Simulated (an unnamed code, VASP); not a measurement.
## Two plane-wave programs on Al3Ga2As5

```
Al Ga As
1.0
     0.01110   -3.93814    0.04257
     4.12556   -0.01110    0.07199
    -1.81377    1.82409   14.26184
Al Ga As
3 2 5
Cartesian
  0.0586 0.0275 0.0952
  1.9883 -1.8568 3.1246
  0.2590 -0.0973 11.4964
  0.2551 -0.0418 5.5922
  2.1724 -2.0761 8.6462
  0.0303 -2.0241 4.1263
  2.1711 -0.1412 7.2566
  0.1597 -2.1705 10.1236
  2.2878 -0.2193 12.9575
  2.0993 0.0183 1.2825
```

Alike in both runs: task relaxation of cell and atoms; functional PBE; k mesh 4 × 4 × 4; occupations gaussian, width 0.1 eV; no spin polarisation.

```csv
,VASP,unnamed code
version,VASP 6.6.1,unnamed code
potentials or method,"VASP PAW PBE potentials, release 64 (Al, Ga_d, As)","scalar-relativistic, plane waves, PAW"
plane-wave cutoff (eV),500,420
valence electrons in the cell,60,110
```

```tsv
	VASP	unnamed code	unnamed code less VASP
gap on the k mesh at the Fermi level, each at its own relaxed structure (eV)	0.98	0.99	+0.010
relaxed volume (Å³/atom)	23.65	23.61	-0.039
relaxed length of the cell vector where the two differ most in proportion (Å)	4.084	4.081	-0.0035
```

VASP's potentials hold 60 valence electrons a cell and the unnamed code's 110, so a difference there can come from the potentials and not from the codes.

How long it took:

- unnamed code: 86 s of wall time on 4 threads of an Arm Neoverse V2, started by `dft run input.yaml --threads 4 --pin off --max-ram 8192MiB --backend cpu --events-out ev --progress --plain --runs-dir out`.

Each run was timed once on a shared host, so it is rough. The unnamed code's time covers its whole relaxation, of 5 steps. The unnamed code was a development build. These times show the scale of the cost.
